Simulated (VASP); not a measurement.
Set up this calculation in VASP 6.6.1, as the native input.

* Task: relaxation of cell and atoms
* Functional: revPBE
* Dispersion: D3(BJ)
* Potentials or basis: VASP PAW PBE potentials, release 64 (Ga_d, Sb)
* Cutoff: 500 eV
* k mesh: 5 × 5 × 5
* Occupations: gaussian, width 0.01 eV
* Spin: no spin polarisation
* Dipole correction: no
* Further INCAR settings: ALGO = Normal; EDIFF = 1e-07; IBRION = 2; EDIFFG = -0.01; NSW = 100; ISIF = 3

The structure of GaSb lies in POSCAR:

```
GaSb
1.0
    0.0000000000      3.0590000000      3.0590000000
    3.0590000000      0.0000000000      3.0590000000
    3.0590000000      3.0590000000      0.0000000000
Ga Sb
1 1
Direct
    0.0000000000      0.0000000000      0.0000000000
    0.2500000000      0.2500000000      0.2500000000
```

The input as run:

INCAR

```
ALGO = Normal
EDIFF = 1E-7
EDIFFG = -0.01
ENCUT = 500
GGA = RE
GGA_COMPAT = F
IBRION = 2
ISIF = 3
ISMEAR = 0
IVDW = 12
LASPH = T
LCHARG = F
LREAL = F
LWAVE = F
NELM = 120
NELMIN = 4
NSW = 100
PREC = Accurate
SIGMA = 0.01
```

KPOINTS

```
k-points
0
Gamma
  5 5 5
```

Potentials or basis: VASP PAW PBE potentials, release 64 (Ga_d, Sb).

The run is started by

```console
$ cat potpaw_PBE.64/Ga_d/POTCAR potpaw_PBE.64/Sb/POTCAR > POTCAR
$ mpirun -np 1 vasp_std > vasp.out
```

Results of the run:

The relaxed volume is 28.42 Å³/atom and the relaxed cell is a = 4.316 Å, b = 4.316 Å, c = 4.316 Å, α = 60.00°, β = 60.00°, γ = 60.00°. The space group after relaxing (to 0.1 Å) is F-43m (No. 216), the energy gained by relaxing is 0.2 meV/atom and the ionic steps are 3. The pressure after relaxing is 0.0 GPa. The band gap on the k mesh is 0.16 eV and the dispersion energy per atom is -0.632 eV.

Caveat: semilocal functionals underestimate gaps, and a narrow one can read as zero; the PAW data sets were made with another functional, which shifts forces and pressure a little; spin-orbit coupling is left out, which moves the levels of the heavy elements; an odd mesh through Γ misses points on the zone boundary, where band edges can lie.

Wall time 23 s on 1 thread of Intel(R) Xeon(R) Processor (Emerald Rapids), with other jobs on the host, peak memory 0.19 GiB.
